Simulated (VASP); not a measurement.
# ZrGeSe in VASP: a series of runs, part 2 of 2

VASP 6.6.1.

**3. Single point, PBE**

Contents of INCAR:

```
SYSTEM = ZrGeSe
ALGO = Normal ; EDIFF = 1E-7
ENCUT = 520 ; GGA = PE
ISIF = 2 ; ISMEAR = -1
LASPH = .TRUE. ; LCHARG = .FALSE.
LREAL = .FALSE. ; LWAVE = .FALSE.
NBANDS = 41 ; NELM = 100
PREC = Accurate ; SIGMA = 0.1
```

Contents of KPOINTS:

```
k-points
0
G
  3 3 3
  0 0 0
```

Contents of POSCAR:

```
ZrGeSe
1.0
    4.7698270000      0.2850310000      0.7608270000
    0.6698890000      4.8219160000     -0.1861270000
   -0.4504490000      0.2288410000      5.1963180000
Ge Zr Se
2 2 2
Direct
    0.4190537318      0.5831776579      0.9482829408
    0.0660094941      0.3687402885      0.2118307075
    0.5401874210      0.6911794153      0.4404095315
    0.7929120232      0.1142425544      0.7685576110
    0.0574932595      0.5588270811      0.6705065748
    0.0187009148      0.8696593526      0.2157144589
```

Potentials or basis: VASP PAW PBE potentials, release 64 (Ge_d, Zr_sv, Se).

Started as:

```
cat potpaw_PBE.64/Ge_d/POTCAR potpaw_PBE.64/Zr_sv/POTCAR potpaw_PBE.64/Se/POTCAR > POTCAR
mpirun -np 1 vasp_std > vasp.out
```

OUTCAR:

```text
SYSTEM = ZrGeSe
   EDIFF = 1E-7
   ENCUT = 520
   GGA = PE
   ISIF = 2
   ISMEAR = -1
   LASPH = .TRUE.
   LREAL = .FALSE.
   NELM = 100
   PREC = Accurate

 ion  position               nearest neighbor table
   1  0.419  0.583  0.948-   5 2.37   6 2.49   2 2.50   4 2.75   3 2.75   3 2.75
   2  0.066  0.369  0.212-   6 2.41   6 2.48   1 2.50   5 2.56   3 2.90   4 3.11   3 3.30
   3  0.540  0.691  0.440-   5 2.73   1 2.75   1 2.75   6 2.80   5 2.82   6 2.85   2 2.90   4 3.14
                             2 3.30   4 3.38
   4  0.793  0.114  0.769-   1 2.75   5 2.75   5 2.79   6 2.83   2 3.11   3 3.14   6 3.15   3 3.38

   5  0.057  0.559  0.671-   1 2.37   2 2.56   3 2.73   4 2.75   4 2.79   3 2.82
   6  0.019  0.870  0.216-   2 2.41   2 2.48   1 2.49   3 2.80   4 2.83   3 2.85   4 3.15

  LATTYP: Found a triclinic cell.
 ALAT       =     6.1878541503
 B/A-ratio  =     0.7873137865
 C/A-ratio  =     0.8437210894
 COS(alpha) =     0.0065058257
 COS(beta)  =     0.0630116783
 COS(gamma) =     0.6404267343

  Lattice vectors:

 A1 = (  -4.0999380000,   4.5368850000,  -0.9469540000)
 A2 = (   0.6698890000,   4.8219160000,  -0.1861270000)
 A3 = (   0.4504490000,  -0.2288410000,  -5.1963180000)

Analysis of symmetry for initial positions (statically):
=====================================================================
 Subroutine PRICEL returns:
 Original cell was already a primitive cell.

 Routine SETGRP: Setting up the symmetry group for a
 triclinic supercell.

 Subroutine GETGRP returns: Found  1 space group operations
 (whereof  1 operations were pure point group operations)
 out of a pool of  2 trial point group operations.

The static configuration has the point symmetry C_1 .

Analysis of symmetry for dynamics (positions and initial velocities):
=====================================================================
 Subroutine PRICEL returns:
[... 125 lines left out ...]
     AMIX     =   0.40;   BMIX     =  1.00
     AMIX_MAG =   1.60;   BMIX_MAG =  1.00
  volume/ion in A,a.u.               =      20.09       135.55
  Fermi-wavevector in a.u.,A,eV,Ry     =   1.325718  2.505243 23.912612  1.757527
  Thomas-Fermi vector in A             =   2.455158
   LORBIT       =      0    0 simple, 1 ext, 2 COOP (PROOUT), +10 PAW based schemes
   GGA     = PE    functional components
   LHFCALC =     F    Hartree Fock is set to
   AEXX    =    0.0000 exact exchange contribution
   IVDW    =     0    specifies the selected vdW correction
   LEPSILON=     F    determine dielectric tensor
   LRPA    =     F    only Hartree local field effects (RPA)
 non-spin polarized calculation
  energy-cutoff  :      520.00
  volume of cell :      120.52
 maximum number of plane-waves:      3259
   NGX = 17   NGY = 19   NGZ = 19

 number of electron      64.0000014 magnetization

 Free energy of the ion-electron system (eV)
  ---------------------------------------------------
  ext. energy  EPLUGINS =         0.00000000
  ---------------------------------------------------
  free energy    TOTEN  =       -32.17641776 eV

  energy without entropy =      -32.02484774  energy(sigma->0) =      -32.10063275

 E-fermi :   8.1406     XC(G=0): -10.9333

 val. band max:        8.1160850500   @ k =  -0.3333  -0.3333   0.3333
 cond. band min:       8.1508194321   @ k =   0.3333   0.3333   0.3333
 fundamental gap:      0.0347343821
 Fermi energy:         8.1406112307

 k-point     1 :       0.0000    0.0000    0.0000
  band No.  band energies     occupation
      1     -41.3852      2.00000
      2     -41.0723      2.00000
      3     -19.5274      2.00000
      4     -19.4631      2.00000
      5     -19.4352      2.00000
      6     -19.2947      2.00000
[... 605 lines left out ...]
     40      11.2111      0.00000
     41      11.7761      0.00000

------------------------ aborting loop because EDIFF is reached ----------------------------------------

  FORCE on cell =-STRESS in cart. coord.  units (eV):
  Direction    XX          YY          ZZ          XY          YZ          ZX
  --------------------------------------------------------------------------------------
  -------------------------------------------------------------------------------------
  Total        7.2777496     12.4398675     12.8556011     -0.2718609      0.2222969      0.4081030
  in kB       96.7512049    165.3769680    170.9037758     -3.6141491      2.9552389      5.4253661
  external PRESSURE =     144.3439829 kB  Pullay stress =       0.0000000 kB

 VOLUME and BASIS-vectors are now :
 -----------------------------------------------------------------------------
  energy-cutoff  :      520.00
  volume of cell :      120.52
      direct lattice vectors                 reciprocal lattice vectors
     4.769827000  0.285031000  0.760827000     0.208257997 -0.028187659  0.019294450
     0.669889000  4.821916000 -0.186127000    -0.010844896  0.208502353 -0.010122352
    -0.450449000  0.228841000  5.196318000    -0.030880873  0.011595489  0.189256358

 POSITION                                       TOTAL-FORCE (eV/Angst)
 -----------------------------------------------------------------------------------
      1.96233      3.14848      5.13786         3.751944      0.130425      0.305860
      0.46645      1.84533      1.08233        -0.667032     -1.916413     -0.272658
      2.84123      3.58756      2.57085        -0.143905      0.125015     -0.398808
      3.51239      0.95275      4.57568         0.311166     -0.628370      0.063886
      0.34656      2.86444      3.42389        -1.519556     -0.779383      0.248407
      0.57461      4.24812      0.97328        -1.732617      3.068726      0.053313
 -----------------------------------------------------------------------------------
    total drift:                               -0.000140     -0.000535      0.001250

  FREE ENERGIE OF THE ION-ELECTRON SYSTEM (eV)
  ---------------------------------------------------
  free  energy   TOTEN  =       -32.1764177568 eV

  energy  without entropy=      -32.0248477394  energy(sigma->0) =      -32.10063275
```

stdout:

```text
POSCAR found type information on POSCAR GeZrSe
 POSCAR found :  3 types and       6 ions
 scaLAPACK will be used
 LDA part: xc-table for (Slater+PW92), standard interpolation
 POSCAR, INCAR and KPOINTS ok, starting setup
 FFT: planning ... GRIDC
 FFT: planning ... GRID_SOFT
 FFT: planning ... GRID
 WAVECAR not read
 entering main loop
```

Run time: 39 s. Hardware: 1 thread of Intel Xeon 6975P-C (Granite Rapids), shared host; peak memory 0.24 GiB.

What came out:

```yaml
Free_energy: -32.1764 eV
Pressure: 14.4 GPa
Largest_force: 3.767 eV/Å
Band_gap_on_the_k_mesh: zero (bands 32 and 33 overlap by 0.10 eV)
```

Forces on the atoms (eV/Å):
```
Ge   3.752  0.130  0.306
Ge  -0.667 -1.916 -0.273
Zr  -0.144  0.125 -0.399
Zr   0.311 -0.628  0.064
Se  -1.520 -0.779  0.248
Se  -1.733  3.069  0.053
```

Caveat: the k points lie up to 0.44 Å⁻¹ apart.

**4. Single point, PBE**

Contents of INCAR:

```
ALGO = Normal ; EDIFF = 1E-7
ENCUT = 520 ; GGA = PE
ISIF = 2 ; ISMEAR = -1
LASPH = True ; LCHARG = True
LELF = True ; LREAL = False
LVHAR = True ; LWAVE = False
NBANDS = 41 ; NELM = 100
PREC = Accurate ; SIGMA = 0.1
```

Contents of KPOINTS:

```
k-points
0
Gamma
  3 3 3
```

Contents of POSCAR:

```
ZrGeSe
1.0
    4.7698270000      0.2850310000      0.7608270000
    0.6698890000      4.8219160000     -0.1861270000
   -0.4504490000      0.2288410000      5.1963180000
Ge Zr Se
2 2 2
Direct
    0.4203062848      0.5823032768      0.9436691504
    0.0668859591      0.3689807920      0.2117323544
    0.5369655127      0.6929640837      0.4393119255
    0.7938541527      0.1145439543      0.7709878512
    0.0576969245      0.5587387400      0.6707247300
    0.0191724405      0.8679210342      0.2182910338
```

Started as:

```
cat potpaw_PBE.64/Ge_d/POTCAR potpaw_PBE.64/Zr_sv/POTCAR potpaw_PBE.64/Se/POTCAR > POTCAR
mpirun -np 1 vasp_std > vasp.out
```

Wall time 42 s (1 thread of Intel Xeon 6975P-C (Granite Rapids), shared host); peak memory 0.24 GiB.

Results (log left out):

```
Free energy            : -32.1707 eV
Pressure               : 14.5 GPa
Largest force          : 3.732 eV/Å
Band gap on the k mesh : zero (bands 32 and 33 overlap by 0.10 eV)
```

Forces on the atoms (eV/Å):
```
Ge   3.693  0.225  0.487
Ge  -0.635 -1.997 -0.269
Zr  -0.062  0.095 -0.483
Zr   0.343 -0.710  0.044
Se  -1.645 -0.764  0.266
Se  -1.694  3.150 -0.046
```

Stress tensor (GPa, compression positive):
```
 9.70 -0.34  0.39
-0.34 16.45 -0.03
 0.39 -0.03 17.33
```

Levels at points of the mesh, in eV from the Fermi level:
| k point | band 29 | band 30 | band 31 | band 32 | band 33 | band 34 | band 35 | band 36 |
| --- | --- | --- | --- | --- | --- | --- | --- | --- |
| (0.00, 0.00, 0.00) | -1.83 | -1.21 | -0.57 | -0.30 | 0.05 | 0.13 | 0.93 | 1.38 |

Caveat: the k points lie up to 0.44 Å⁻¹ apart.

**5. Molecular dynamics, PBE**

Contents of INCAR:

```
  PREC = Accurate
  ENCUT = 520
  EDIFF = 1E-5
  ISMEAR = -1
  SIGMA = 0.1
  LREAL = False
  LASPH = True
  NELM = 100
  ALGO = Normal
  ISIF = 2
  LWAVE = False
  LCHARG = False
  GGA = PE
  IBRION = 0
  NSW = 20
  POTIM = 0.5
  TEBEG = 1200.0
  TEEND = 1200.0
  ISYM = 0
  NELMIN = 4
  RANDOM_SEED = 687193 0 0
  MDALGO = 2
  SMASS = 0
```

Contents of KPOINTS:

```
Automatic mesh
0
Gamma
  3 3 3
```

Contents of POSCAR:

```
ZrGeSe
1.0
    4.7698270000      0.2850310000      0.7608270000
    0.6698890000      4.8219160000     -0.1861270000
   -0.4504490000      0.2288410000      5.1963180000
Ge Zr Se
2 2 2
Direct
    0.4197440000      0.5851130000      0.9587140000
    0.0635370000      0.3664650000      0.2118140000
    0.5475240000      0.6871390000      0.4427440000
    0.7910130000      0.1130620000      0.7628790000
    0.0558500000      0.5583970000      0.6703510000
    0.0157020000      0.8764330000      0.2101550000
```

Started as:

```
cat potpaw_PBE.64/Ge_d/POTCAR potpaw_PBE.64/Zr_sv/POTCAR potpaw_PBE.64/Se/POTCAR > POTCAR
mpirun -np 1 vasp_std > vasp.out
```

Run time: 3.8 min. Hardware: 1 thread of Intel Xeon 6975P-C (Granite Rapids), shared host; peak memory 0.3 GiB.

Step by step:
| step | potential energy change (eV) | largest force (eV/Å) | pressure (GPa) | volume (Å³) | temperature (K) |
| --- | --- | --- | --- | --- | --- |
| 1 | 0.0000 | 3.6361 | 14.06 | 120.52 | 1202 |
| 2 | -0.0048 | 3.6212 | 14.05 | 120.52 | 1207 |
| 3 | -0.0103 | 3.6057 | 14.06 | 120.52 | 1216 |
| 4 | -0.0164 | 3.5895 | 14.02 | 120.52 | 1224 |
| 5 | -0.0231 | 3.5716 | 14.02 | 120.52 | 1234 |
| 6 | -0.0304 | 3.5511 | 14.00 | 120.52 | 1243 |
| 7 | -0.0383 | 3.5295 | 13.98 | 120.52 | 1252 |
| 8 | -0.0468 | 3.5063 | 13.97 | 120.52 | 1260 |
| 9 | -0.0558 | 3.4825 | 13.95 | 120.52 | 1268 |
| 10 | -0.0652 | 3.4566 | 13.93 | 120.52 | 1275 |
| 11 | -0.0752 | 3.4301 | 13.91 | 120.52 | 1280 |
| 12 | -0.0855 | 3.4017 | 13.89 | 120.52 | 1284 |
| 13 | -0.0963 | 3.3733 | 13.86 | 120.52 | 1286 |
| 14 | -0.1074 | 3.3434 | 13.85 | 120.52 | 1287 |
| 15 | -0.1189 | 3.3135 | 13.82 | 120.52 | 1285 |
| 16 | -0.1306 | 3.2821 | 13.81 | 120.52 | 1282 |
| 17 | -0.1426 | 3.2508 | 13.78 | 120.52 | 1277 |
| 18 | -0.1548 | 3.2184 | 13.76 | 120.52 | 1271 |
| 19 | -0.1672 | 3.1866 | 13.74 | 120.52 | 1263 |
| 20 | -0.1797 | 3.1538 | 13.72 | 120.52 | 1254 |

Caveat: the k points lie up to 0.44 Å⁻¹ apart.

**6. Summary**

```tsv
task	cell	gap on the mesh (eV)	pressure (GPa)	largest force (eV/Å)
single point	as given, atomic positions A	none	14.3	3.74
single point	as given, atomic positions B	none	14.4	3.77
single point	as given, atomic positions C	none	14.5	3.73
molecular dynamics	as given, atomic positions D	-	-	-
```

Alike in all rows: level PBE; potentials or basis VASP PAW PBE potentials, release 64 (Ge_d, Zr_sv, Se); no spin polarisation; k mesh 3 × 3 × 3; cutoff (eV) 520; smearing fermi-dirac 0.1 eV.

Caveats: all runs use coarse meshes.

Absolute energies hang on the potentials; compare differences alone.

The gap in the log of VASP goes by the Fermi energy; the results here count the filled bands.